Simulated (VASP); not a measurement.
# Ge in VASP: single point with PBEsol

Aim: the single point of Ge with PBEsol.

Program: VASP 6.6.1. These are calculated values, not measurements. Logs are shortened: lines on timing, memory, paths and dates and some standing lists are left out, and cuts for length are marked.

## Step 1: The cell of the first run

The cell holds a slab with vacuum, 2 atoms: a = 3.812 Å, b = 3.812 Å, c = 18.000 Å, α = 90.00°, β = 90.00°, γ = 120.00°.

## Step 2: Single point, PBEsol

File INCAR:

```
PREC = Accurate ; ENCUT = 410
EDIFF = 1E-6 ; ISMEAR = 0
SIGMA = 0.1 ; LREAL = False
LASPH = True ; NELM = 120
ALGO = Normal ; ISIF = 2
LWAVE = False ; LCHARG = False
LDIPOL = True ; IDIPOL = 3
DIPOL = 0.5 0.5 0.514 ; GGA = PS
NBANDS = 21 ; GGA_COMPAT = False
NELMDL = -8
```

File KPOINTS:

```
regular mesh
0
Gamma
  6 6 1
```

File POSCAR:

```
Ge
1.0
    3.8117720000      0.0000000000      0.0000000000
   -1.9058860000      3.3010920000      0.0000000000
    0.0000000000      0.0000000000     18.0000000000
Ge
2
Direct
    0.3333333300      0.6666666700      0.5000000000
    0.6666666700      0.3333333300      0.5275733300
```

Potentials or basis: VASP PAW PBE potentials, release 64 (Ge_d).

The run is started by

```
$ cat potpaw_PBE.64/Ge_d/POTCAR > POTCAR
$ mpirun -np 1 vasp_std > vasp.out
```

OUTCAR:

```text
PREC = Accurate
   ENCUT = 410
   EDIFF = 1E-6
   ISMEAR = 0
   LREAL = False
   LASPH = True
   NELM = 120
   ISIF = 2
   GGA = PS
   NELMDL = -8

 ion  position               nearest neighbor table
   1  0.333  0.667  0.500-   2 2.26   2 2.26   2 2.26
   2  0.667  0.333  0.528-   1 2.26   1 2.26   1 2.26

  LATTYP: Found a hexagonal cell.
 ALAT       =     3.8117720000
 C/A-ratio  =     4.7222131859

  Lattice vectors:

 A1 = (   3.8117720000,   0.0000000000,   0.0000000000)
 A2 = (  -1.9058860000,   3.3010920000,   0.0000000000)
 A3 = (   0.0000000000,   0.0000000000,  18.0000000000)

Analysis of symmetry for initial positions (statically):
=====================================================================
 Subroutine PRICEL returns:
 Original cell was already a primitive cell.

 Routine SETGRP: Setting up the symmetry group for a
 hexagonal supercell.

 Subroutine GETGRP returns: Found 12 space group operations
 (whereof  6 operations were pure point group operations)
 out of a pool of 24 trial point group operations.

The static configuration has the point symmetry C_3v.
 The point group associated with its full space group is D_3d.

Analysis of symmetry for dynamics (positions and initial velocities):
=====================================================================
 Subroutine PRICEL returns:
 Original cell was already a primitive cell.

 Routine SETGRP: Setting up the symmetry group for a
 hexagonal supercell.

 Subroutine GETGRP returns: Found 12 space group operations
 (whereof  6 operations were pure point group operations)
 out of a pool of 24 trial point group operations.

The dynamic configuration has the point symmetry C_3v.
 The point group associated with its full space group is D_3d.

 Subroutine INISYM returns: Found 12 space group operations
 (whereof  6 operations are pure point group operations),
 and found     1 'primitive' translations

----------------------------------------------------------------------------------------

                                     Primitive cell

  volume of cell :     226.4942

  direct lattice vectors                    reciprocal lattice vectors
     3.811772000  0.000000000  0.000000000     0.262345177  0.151465030  0.000000000
    -1.905886000  3.301092000  0.000000000     0.000000000  0.302930061  0.000000000
     0.000000000  0.000000000 18.000000000     0.000000000  0.000000000  0.055555556

  length of vectors
     3.811772000  3.811772532 18.000000000     0.302930103  0.302930061  0.055555556

[... 67 lines left out ...]
   NFREE  =      0    steps in history (QN), initial steepest desc. (CG)
   ISIF   =      2    stress and relaxation
   ISYM   =      2    0-nonsym 1-usesym 2-fastsym
   POTIM  = 0.5000    time-step for ionic-motion
   TEBEG  =    0.0;   TEEND  =   0.0 temperature during run
   PSTRESS=    0.0 pullay stress
   NELECT =      28.0000    total number of electrons
   NUPDOWN=      -1.0000    fix difference up-down
   EMIN   =  10.00;   EMAX   =-10.00  energy-range for DOS
   EFERMI =   0.00;   METHOD = LEGACY
   ISMEAR =     0;   SIGMA  =   0.10  broadening in eV -4-tet -1-fermi 0-gaus
   EFERMI_NEDOS =   21; number of points for ismear=-14 and -15
   IALGO  =     38    algorithm
   IMIX   =      4    mixing-type and parameters
     AMIX     =   0.40;   BMIX     =  1.00
     AMIX_MAG =   1.60;   BMIX_MAG =  1.00
  volume/ion in A,a.u.               =     113.25       764.23
  Fermi-wavevector in a.u.,A,eV,Ry     =   0.815534  1.541135  9.049166  0.665095
  Thomas-Fermi vector in A             =   1.925639
   LORBIT       =      0    0 simple, 1 ext, 2 COOP (PROOUT), +10 PAW based schemes
   GGA     = PS    functional components
   LHFCALC =     F    Hartree Fock is set to
   AEXX    =    0.0000 exact exchange contribution
   IVDW    =     0    specifies the selected vdW correction
   LEPSILON=     F    determine dielectric tensor
   LRPA    =     F    only Hartree local field effects (RPA)
 non-spin polarized calculation
 Gauss-broadening in eV      SIGMA  =   0.10
  energy-cutoff  :      410.00
  volume of cell :      226.49
 maximum number of plane-waves:      4283
 NGX is ok and might be reduce to    28

 dipolmoment           0.000000      0.000000      0.000011 electrons x Angstroem

 number of electron      28.0000020 magnetization

 dipolmoment           0.000000      0.000000     -0.000002 electrons x Angstroem

 Free energy of the ion-electron system (eV)
  ---------------------------------------------------
  ext. energy  EPLUGINS =         0.00000000
  ---------------------------------------------------
  free energy    TOTEN  =        -8.45897459 eV

  energy without entropy =       -8.45270582  energy(sigma->0) =       -8.45584021

 E-fermi :  -2.6180     XC(G=0):  -2.6192

 val. band max:       -2.6179798143   @ k =   0.3333   0.3333   0.0000
 cond. band min:      -2.6179703348   @ k =   0.3333   0.3333   0.0000
 fundamental gap:      0.0000094795
 Fermi energy:        -2.6179750746

 k-point     1 :       0.0000    0.0000    0.0000
  band No.  band energies     occupation
      1     -27.3831      2.00000
      2     -27.3831      2.00000
      3     -27.3251      2.00000
      4     -27.3145      2.00000
      5     -27.3145      2.00000
      6     -27.1080      2.00000
[... 157 lines left out ...]
     20       4.7822      0.00000
     21       4.7823      0.00000

------------------------ aborting loop because EDIFF is reached ----------------------------------------

 vacuum level on the upper side and lower side of the slab       (xc-potential included)        -0.126        -0.127

  FORCE on cell =-STRESS in cart. coord.  units (eV):
  Direction    XX          YY          ZZ          XY          YZ          ZX
  --------------------------------------------------------------------------------------
  -------------------------------------------------------------------------------------
  Total        4.2377823      4.2377839      0.2695660     -0.0000000      0.0000000     -0.0000000
  in kB       29.9772767     29.9772879      1.9068596     -0.0000000      0.0000000     -0.0000000
  external PRESSURE =      20.6204748 kB  Pullay stress =       0.0000000 kB

 VOLUME and BASIS-vectors are now :
 -----------------------------------------------------------------------------
  energy-cutoff  :      410.00
  volume of cell :      226.49
      direct lattice vectors                 reciprocal lattice vectors
     3.811772000  0.000000000  0.000000000     0.262345177  0.151465030  0.000000000
    -1.905886000  3.301092000  0.000000000     0.000000000  0.302930061  0.000000000
     0.000000000  0.000000000 18.000000000     0.000000000  0.000000000  0.055555556

 POSITION                                       TOTAL-FORCE (eV/Angst)
 -----------------------------------------------------------------------------------
     -0.00000      2.20073      9.00000        -0.000000      0.000000     -0.770600
      1.90589      1.10036      9.49632         0.000000      0.000000      0.770600
 -----------------------------------------------------------------------------------
    total drift:                               -0.000001      0.000000     -0.000303

  FREE ENERGIE OF THE ION-ELECTRON SYSTEM (eV)
  ---------------------------------------------------
  free  energy   TOTEN  =        -8.4589745942 eV

  energy  without entropy=       -8.4527058210  energy(sigma->0) =       -8.45584021

 vacuum level on the upper side and lower side of the slab         1.705         1.705
```

OSZICAR:

```text
N       E                     dE             d eps       ncg     rms          rms(c)
DAV:   1     0.162209628725E+03    0.16221E+03   -0.13869E+04   347   0.148E+03
DAV:   2     0.120414152439E+02   -0.15017E+03   -0.14693E+03   336   0.306E+02
DAV:   3    -0.793013821029E+01   -0.19972E+02   -0.19841E+02   394   0.123E+02
[... 15 lines left out ...]
DAV:  19    -0.845894514539E+01   -0.89767E-04   -0.71194E-06   271   0.762E-03    0.131E-03
DAV:  20    -0.845896108461E+01   -0.15939E-04   -0.36845E-07   279   0.828E-03    0.685E-04
DAV:  21    -0.845897213187E+01   -0.11047E-04   -0.46044E-07   248   0.288E-03    0.301E-04
DAV:  22    -0.845897399388E+01   -0.18620E-05   -0.74118E-08   237   0.408E-03    0.216E-04
DAV:  23    -0.845897459416E+01   -0.60028E-06   -0.22571E-08   240   0.181E-03
   1 F= -.84589746E+01 E0= -.84558402E+01  d E =-.626877E-02
```

It took 58 s on 1 thread of Intel Xeon (Emerald Rapids), shared host; peak memory 0.27 GiB.

What came out:

```
Free energy            : -8.4590 eV
Largest force          : 0.771 eV/Å
Band gap on the k mesh : zero (filled and empty bands touch)
```

Forces on the atoms (eV/Å):
```
Ge   0.000  0.000 -0.771
Ge   0.000  0.000  0.771
```

Levels at points of the mesh, in eV from the Fermi level:
| k point | band 12 | band 13 | band 14 | band 15 | band 16 | band 17 |
| --- | --- | --- | --- | --- | --- | --- |
| (0.00, 0.00, 0.00) | -3.65 | -0.74 | -0.74 | 1.27 | 2.57 | 4.05 |
| (0.50, 0.00, 0.00) | -8.17 | -2.63 | -1.22 | 0.75 | 1.49 | 5.88 |

Caveat: the PAW data sets were made with another functional, which shifts forces and pressure a little.
